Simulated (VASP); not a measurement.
CdTe (gw), 2 atoms in the cell. The structure is trigonal, space group R3m (No. 160). The conventional cell has a = 4.635 Å, b = 4.635 Å, c = 11.149 Å, α = 90.00°, β = 90.00°, γ = 120.00°. Cd (site symmetry 3m) has 4 Te at 2.81 to 2.82 Å within 3.7 Å. Within 3.7 Å of Te (site symmetry 3m) lie 4 Cd at 2.81 to 2.82 Å. 

* Program: VASP 6.6.1
* Task: single point
* Functional: PBEsol
* Potentials or basis: VASP PAW PBE potentials, release 64 (Cd, Te)
* Cutoff: 500 eV
* k mesh: 3 × 3 × 3
* Occupations: gaussian, width 0.01 eV
* Spin: no spin polarisation
* Dipole correction: no
* Further INCAR settings: ALGO = Normal; EDIFF = 1e-06; NBANDS = 16

Potentials or basis: VASP PAW PBE potentials, release 64 (Cd, Te).

The run is started by

```sh
$ cat potpaw_PBE.64/Cd/POTCAR potpaw_PBE.64/Te/POTCAR > POTCAR
$ mpirun -np 1 vasp_std > vasp.out
```

Hardware: 1 thread of Intel Xeon 8259CL (shared host).

Problem. How long does it take, and how much memory?

Solution. Wall time 23 s on 1 thread of Intel Xeon 8259CL (shared host), peak memory 0.2 GiB. Counts: scf iterations 13, k points 6.
